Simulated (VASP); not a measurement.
# Mo2N in VASP: single point with PBEsol+D3(BJ)

Aim: the single point of Mo2N with PBEsol+D3(BJ).

Program: VASP 6.6.1. These are calculated values, not measurements. Logs are shortened: lines on timing, memory, paths and dates and some standing lists are left out, and cuts for length are marked.

**1. The cell of the first run**

The cell holds a slab with vacuum, 6 atoms: a = 2.772 Å, b = 2.772 Å, c = 23.142 Å, α = 90.00°, β = 90.00°, γ = 120.00°.

**2. Single point, PBEsol+D3(BJ)**

INCAR

```
SYSTEM = Mo2N
PREC = Accurate
ENCUT = 520
EDIFF = 1E-6
ISMEAR = 0
SIGMA = 0.1
LREAL = .FALSE.
LASPH = .TRUE.
NELM = 120
ALGO = Normal
ISIF = 2
LWAVE = .FALSE.
LCHARG = .TRUE.
LDIPOL = .TRUE.
IDIPOL = 3
DIPOL = 0.5 0.5 0.400
GGA = PS
IVDW = 12
LELF = .TRUE.
LVHAR = .TRUE.
LVACPOTAV = .TRUE.
NBANDS = 42
GGA_COMPAT = .FALSE.
NELMDL = -8
```

KPOINTS

```
regular mesh
0
G
  12 12 1
  0 0 0
```

POSCAR

```
Mo2N
1.0
    2.7716718250      0.0000000000      0.0000000000
   -1.3858359125      2.4003382114      0.0000000000
    0.0000000000      0.0000000000     23.1417469600
Mo N
4 2
Direct
    0.3333333333      0.6666666667      0.3163492148
    0.6666666667      0.3333333333      0.1944537726
    0.1666666667      1.3333333333      0.6046106625
    0.5000000000      1.0000000000      0.4827152202
    0.0000000000      0.0000000000      0.2554014937
   -0.1666666667      0.6666666667      0.5436629413
```

Potentials or basis: VASP PAW PBE potentials, release 64 (Mo_sv, N).

Launch:

```bash
cat potpaw_PBE.64/Mo_sv/POTCAR potpaw_PBE.64/N/POTCAR > POTCAR
mpirun -np 1 vasp_std > vasp.out
```

OUTCAR:

```text
SYSTEM = Mo2N
   PREC = Accurate
   ENCUT = 520
   EDIFF = 1E-6
   ISMEAR = 0
   LREAL = .FALSE.
   LASPH = .TRUE.
   NELM = 120
   ISIF = 2
   GGA = PS
   IVDW = 12
   NELMDL = -8
 IVDW          = 12

 ion  position               nearest neighbor table
   1  0.333  0.667  0.316-   5 2.13   5 2.13   5 2.13   2 3.24   2 3.24   2 3.24
   2  0.667  0.333  0.194-   5 2.13   5 2.13   5 2.13   1 3.24   1 3.24   1 3.24
   3  0.167  0.333  0.605-   6 2.13   6 2.13   6 2.13   4 3.24   4 3.24   4 3.24
   4  0.500  0.000  0.483-   6 2.13   6 2.13   6 2.13   3 3.24   3 3.24   3 3.24
   5  0.000  0.000  0.255-   1 2.13   2 2.13   1 2.13   2 2.13   2 2.13   1 2.13
   6  0.833  0.667  0.544-   4 2.13   4 2.13   4 2.13   3 2.13   3 2.13   3 2.13

  LATTYP: Found a hexagonal cell.
 ALAT       =     2.7716718250
 C/A-ratio  =     8.3493820413

  Lattice vectors:

 A1 = (   2.7716718250,   0.0000000000,   0.0000000000)
 A2 = (  -1.3858359125,   2.4003382114,   0.0000000000)
 A3 = (   0.0000000000,   0.0000000000,  23.1417469600)

Analysis of symmetry for initial positions (statically):
=====================================================================
 Subroutine PRICEL returns:
 Original cell was already a primitive cell.

 Routine SETGRP: Setting up the symmetry group for a
 hexagonal supercell.

 Subroutine GETGRP returns: Found  4 space group operations
 (whereof  2 operations were pure point group operations)
 out of a pool of 24 trial point group operations.

The static configuration has the point symmetry C_1h.
 The point group associated with its full space group is C_2h.

Analysis of symmetry for dynamics (positions and initial velocities):
=====================================================================
 Subroutine PRICEL returns:
 Original cell was already a primitive cell.

 Routine SETGRP: Setting up the symmetry group for a
 hexagonal supercell.

 Subroutine GETGRP returns: Found  4 space group operations
 (whereof  2 operations were pure point group operations)
 out of a pool of 24 trial point group operations.

The dynamic configuration has the point symmetry C_1h.
 The point group associated with its full space group is C_2h.

 Subroutine INISYM returns: Found  4 space group operations
 (whereof  2 operations are pure point group operations),
 and found     1 'primitive' translations

----------------------------------------------------------------------------------------

                                     Primitive cell

[... 107 lines left out ...]
   TEBEG  =    0.0;   TEEND  =   0.0 temperature during run
   PSTRESS=    0.0 pullay stress
   NELECT =      66.0000    total number of electrons
   NUPDOWN=      -1.0000    fix difference up-down
   EMIN   =  10.00;   EMAX   =-10.00  energy-range for DOS
   EFERMI =   0.00;   METHOD = LEGACY
   ISMEAR =     0;   SIGMA  =   0.10  broadening in eV -4-tet -1-fermi 0-gaus
   EFERMI_NEDOS =   21; number of points for ismear=-14 and -15
   IALGO  =     38    algorithm
   IMIX   =      4    mixing-type and parameters
     AMIX     =   0.40;   BMIX     =  1.00
     AMIX_MAG =   1.60;   BMIX_MAG =  1.00
  volume/ion in A,a.u.               =      25.66       173.16
  Fermi-wavevector in a.u.,A,eV,Ry     =   1.234391  2.332660 20.731478  1.523721
  Thomas-Fermi vector in A             =   2.369083
   LORBIT       =      0    0 simple, 1 ext, 2 COOP (PROOUT), +10 PAW based schemes
   GGA     = PS    functional components
   LHFCALC =     F    Hartree Fock is set to
   AEXX    =    0.0000 exact exchange contribution
   IVDW    =    12    specifies the selected vdW correction
   LEPSILON=     F    determine dielectric tensor
   LRPA    =     F    only Hartree local field effects (RPA)
 non-spin polarized calculation
 Gauss-broadening in eV      SIGMA  =   0.10
  energy-cutoff  :      520.00
  volume of cell :      153.96
 maximum number of plane-waves:      4165
 NGX is ok and might be reduce to    24
   NGX = 11   NGY = 11   NGZ = 87

 dipolmoment           0.000000      0.000000     -0.000002 electrons x Angstroem

 number of electron      65.9999997 magnetization

 dipolmoment           0.000000      0.000000      0.000001 electrons x Angstroem

 Free energy of the ion-electron system (eV)
  ---------------------------------------------------
  ext. energy  EPLUGINS =         0.00000000
  ---------------------------------------------------
  free energy    TOTEN  =       -60.88069341 eV

  energy without entropy =      -60.85989285  energy(sigma->0) =      -60.87029313

 E-fermi :   3.2263     XC(G=0):  -7.5399

 val. band max:        3.1960860820   @ k =   0.2500   0.1667   0.0000
 cond. band min:       3.2344948949   @ k =  -0.0833   0.5000   0.0000
 fundamental gap:      0.0384088129
 Fermi energy:         3.2262984991

 k-point     1 :       0.0000    0.0000    0.0000
  band No.  band energies     occupation
      1     -58.2100      2.00000
      2     -58.2097      2.00000
      3     -58.1823      2.00000
      4     -58.1821      2.00000
      5     -32.6915      2.00000
      6     -32.6861      2.00000
[... 1069 lines left out ...]
     41       6.0659      0.00000
     42       6.0949      0.00000

 [... further k-points ...]

------------------------ aborting loop because EDIFF is reached ----------------------------------------

 Edisp (eV)   -2.07064

 E8    (eV) :    -1.4072

  FORCE on cell =-STRESS in cart. coord.  units (eV):
  Direction    XX          YY          ZZ          XY          YZ          ZX
  --------------------------------------------------------------------------------------
  -------------------------------------------------------------------------------------
  Total      -3.20188    -3.10239    -7.04750     0.00000     0.61321     0.00000
  in kB     -33.32001   -32.28465   -73.33908     0.00000     6.38129     0.00000
  external pressure =      -46.31 kB  Pullay stress =        0.00 kB

 VOLUME and BASIS-vectors are now :
 -----------------------------------------------------------------------------
  energy-cutoff  :      520.00
  volume of cell :      153.96
      direct lattice vectors                 reciprocal lattice vectors
     2.771671825  0.000000000  0.000000000     0.360793075  0.208303979  0.000000000
    -1.385835912  2.400338211  0.000000000     0.000000000  0.416607958  0.000000000
     0.000000000  0.000000000 23.141746960     0.000000000  0.000000000  0.043211949

 POSITION                                       TOTAL-FORCE (eV/Angst)
 -----------------------------------------------------------------------------------
     -0.00000      1.60023      7.32087         0.000000     -0.085503      0.571349
      1.38584      0.80011      4.50000        -0.000000     -0.002303      0.500275
      0.00000      0.80011     13.99175         0.000000      0.002303     -0.500275
      1.38584      0.00000     11.17087         0.000000      0.085503     -0.571349
      0.00000      0.00000      5.91044         0.000000     -0.039318      0.000645
      1.38584      1.60023     12.58131         0.000000      0.039318     -0.000645
 -----------------------------------------------------------------------------------
    total drift:                               -0.000000      0.000000      0.000079

  FREE ENERGIE OF THE ION-ELECTRON SYSTEM (eV)
  ---------------------------------------------------
  free  energy   TOTEN  =       -62.9513309167 eV

  energy  without entropy=      -62.9305303557  energy(sigma->0) =      -62.94093064

 vacuum level on the upper side and lower side of the slab         8.482         8.482
```

OSZICAR:

```text
N       E                     dE             d eps       ncg     rms          rms(c)
DAV:   1     0.744062841708E+03    0.74406E+03   -0.41235E+04  4180   0.149E+03
DAV:   2    -0.320523385473E+02   -0.77612E+03   -0.75465E+03  4218   0.458E+02
DAV:   3    -0.673752826852E+02   -0.35323E+02   -0.34273E+02  4846   0.893E+01
[... 18 lines left out ...]
DAV:  22    -0.608806603296E+02   -0.30652E-04   -0.14794E-06  2732   0.370E-03    0.193E-03
DAV:  23    -0.608806866535E+02   -0.26324E-04   -0.14050E-06  2502   0.320E-03    0.140E-03
DAV:  24    -0.608806909697E+02   -0.43162E-05   -0.13764E-07  2048   0.133E-03    0.611E-04
DAV:  25    -0.608806930526E+02   -0.20830E-05   -0.10280E-07  2002   0.954E-04    0.106E-04
DAV:  26    -0.608806934083E+02   -0.35561E-06   -0.24127E-08  1900   0.448E-04
   1 F= -.62951331E+02 E0= -.62940931E+02  d E =-.208006E-01
```

Wall time 8.8 min (1 thread of Oxide Virtual Turin-like, shared host); peak memory 0.4 GiB.

What came out:

```yaml
Free_energy: -62.9513 eV
Largest_force: 0.578 eV/Å
Band_gap_on_the_k_mesh: zero (bands 33 and 34 overlap by 1.59 eV)
Dispersion_energy_per_atom: -0.345 eV
```

Forces in eV/Å, atoms in the order of the input:
```
Mo   0.000 -0.086  0.571
Mo   0.000 -0.002  0.500
Mo   0.000  0.002 -0.500
Mo   0.000  0.086 -0.571
N    0.000 -0.039  0.001
N    0.000  0.039 -0.001
```

Caveat: the PAW data sets were made with another functional, which shifts forces and pressure a little.

The gap in the log of VASP goes by the Fermi energy; the results here count the filled bands.